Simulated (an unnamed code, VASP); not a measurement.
Pd: VASP beside the unnamed code

Contents of INCAR:

```
SYSTEM = Pd
ALGO     = Normal         ! electronic algorithm
EDIFF    = 1E-6           ! SCF threshold, eV
ENCUT    = 520            ! plane-wave cutoff, eV
GGA      = PS             ! functional
ISIF     = 2              ! what is computed and relaxed
ISMEAR   = -1             ! smearing method
ISPIN    = 2              ! spin polarisation
LASPH    = .True.         ! aspherical terms in the spheres
LCHARG   = .False.        ! write CHGCAR
LMAXMIX  = 4              ! l up to which the mixer works
LORBIT   = 11             ! projections on sites
LREAL    = .False.        ! projectors in reciprocal space
LWAVE    = .False.        ! write WAVECAR
MAGMOM   = -0.459 -0.459  ! initial moments
NBANDS   = 21             ! bands
NELM     = 150            ! most SCF steps
PREC     = Accurate       ! precision mode
SIGMA    = 0.05           ! smearing width, eV
```

The input KPOINTS:

```
k-points
0
Gamma
  16 16 16
  0 0 0
```

POSCAR

```
Pd
1.0
    0.0000000000      2.8435931986      2.8435931986
    2.8435931986      0.0000000000      2.8435931986
    2.8435931986      2.8435931986      0.0000000000
Pd
2
Direct
    0.1250000000      0.1250000000      0.1250000000
    0.8750000000      0.8750000000      0.8750000000
```

Input for the unnamed code:

```yaml
crystal:
  lattice:
    - [0.0, 2.8435931986, 2.8435931986]
    - [2.8435931986, 0.0, 2.8435931986]
    - [2.8435931986, 2.8435931986, 0.0]
  atoms:
    - { symbol: Pd, position: [0.125, 0.125, 0.125], spin: -0.459 }
    - { symbol: Pd, position: [0.875, 0.875, 0.875], spin: -0.459 }
hamiltonian:
  xc: pbesol
  pseudopotentials:
    kind: paw
    paw:
      Pd: "pseudopotentials/Pd.paw"
basis:
  ecutwfc: 420
  fft_grid_basis: typed
kpoints:
  mp_grid: { grid: [16, 16, 16], shift: [0, 0, 0] }
magnetization:
  spin_polarized: true
scf:
  occupations: { method: fermi_dirac, width: 0.05 }
```

Alike in both runs: task single point; functional PBEsol; k mesh 16 × 16 × 16; occupations fermi-dirac, width 0.05 eV; collinear spin.

|  | VASP | unnamed code |
| --- | --- | --- |
| version | VASP 6.6.1 | unnamed code |
| potentials or method | VASP PAW PBE potentials, release 64 (Pd) | plane waves (420 eV) with PAW, scalar-relativistic |
| plane-wave cutoff (eV) | 520 | 420 |
| valence electrons in the cell | 20 | 36 |

|  | VASP | unnamed code | unnamed code less VASP |
| --- | --- | --- | --- |
| net moment per atom (μB) | 0.49 | 0.49 | +0.001 |
| size of the moment on the site where the two differ most (μB) | 0.47 | 0.47 | -0.006 |

VASP's potentials were made for PBE, not for PBEsol, and the unnamed code warns of the same on its side. Site moments also hang on the region over which each program counts them. The functional is the same, so the differences come from potentials, cutoffs and numerics. VASP's potentials hold 20 valence electrons a cell and the unnamed code's 36, so a difference there can come from the potentials and not from the codes.
